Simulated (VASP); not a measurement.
Write the native input for VASP 6.6.1 that does the following.

```yaml
Task: single point
Functional: revPBE
Dispersion: D4
Potentials_or_basis: VASP PAW PBE potentials, release 64 (Ge_d)
Cutoff: 520 eV
k_mesh: 8 × 8 × 8
Occupations: fermi-dirac, width 0.05 eV
Spin: no spin polarisation
Dipole_correction: no
Further_INCAR_settings: ALGO = Normal; EDIFF = 1e-06; NBANDS = 21
```

The structure of Ge lies in POSCAR:

```
Ge
1.0
    0.0000000000      2.8410420520      2.8410420520
    2.8410420520      0.0000000000      2.8410420520
    2.8410420520      2.8410420520      0.0000000000
Ge
2
Direct
    0.7500000000      0.7500000000      0.7500000000
    0.5000000000      0.5000000000      0.5000000000
```

One way to write it, as run:

INCAR

```
PREC     = Accurate       # precision mode
ENCUT    = 520            # plane-wave cutoff, eV
EDIFF    = 1E-6           # SCF threshold, eV
ISMEAR   = -1             # smearing method
SIGMA    = 0.05           # smearing width, eV
LREAL    = False          # projectors in reciprocal space
LASPH    = True           # aspherical terms in the spheres
NELM     = 100            # most SCF steps
ALGO     = Normal         # electronic algorithm
ISIF     = 2              # what is computed and relaxed
LWAVE    = False          # write WAVECAR
LCHARG   = False          # write CHGCAR
GGA      = RE             # functional
IVDW     = 13             # dispersion correction
NBANDS   = 21             # bands
```

KPOINTS

```
regular mesh
0
Gamma
  8 8 8
```

Potentials or basis: VASP PAW PBE potentials, release 64 (Ge_d).

Run with:

```bash
$ cat potpaw_PBE.64/Ge_d/POTCAR > POTCAR
$ mpirun -np 1 vasp_std > vasp.out
```

It gave:

```json
{
 "Pressure": "-0.2 GPa",
 "Dispersion energy per atom": "-0.533 eV"
}
```

Caveat: the PAW data sets were made with another functional, which shifts forces and pressure a little; pairwise dispersion overbinds metals, which lowers pressure and volume.

It took 53 s on 1 thread of AMD EPYC 7R13, with other jobs on the host, peak memory 0.14 GiB.
